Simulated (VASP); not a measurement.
A run of VASP 6.6.1:

File INCAR:

```
PREC = Accurate ; ENCUT = 500
EDIFF = 1E-6 ; ISMEAR = 0
SIGMA = 0.1 ; LREAL = F
LASPH = T ; NELM = 120
ALGO = Normal ; ISIF = 2
LWAVE = F ; LCHARG = T
GGA = PE ; LELF = T
LVHAR = T ; NBANDS = 20
GGA_COMPAT = F
```

File KPOINTS:

```
Automatic mesh
0
Gamma
  10 10 10
```

The input POSCAR:

```
Si4Cl
1.0
   -2.9132737557      2.9132737557      2.9132737557
    2.9132737557     -2.9132737557      2.9132737557
    2.9132737557      2.9132737557     -2.9132737557
Si Cl
4 1
Direct
    0.0000000000      0.5000000000      0.0000000000
    0.5000000000      0.5000000000      0.5000000000
    0.0000000000      0.0000000000      0.5000000000
    0.5000000000      0.0000000000      0.0000000000
    0.0000000000      0.0000000000      0.0000000000
```

Potentials or basis: VASP PAW PBE potentials, release 64 (Si, Cl).

Run with:

```sh
$ cat potpaw_PBE.64/Si/POTCAR potpaw_PBE.64/Cl/POTCAR > POTCAR
$ mpirun -np 1 vasp_std > vasp.out
```

Hardware: 1 thread of Intel Xeon 8481C, with other jobs on the host.

**Question.** Estimate the wall time of this run.

**Answer.** Run time: 53 s on 1 thread of Intel Xeon 8481C, with other jobs on the host, peak memory 0.26 GiB. Counts: scf iterations 14, k points 47.
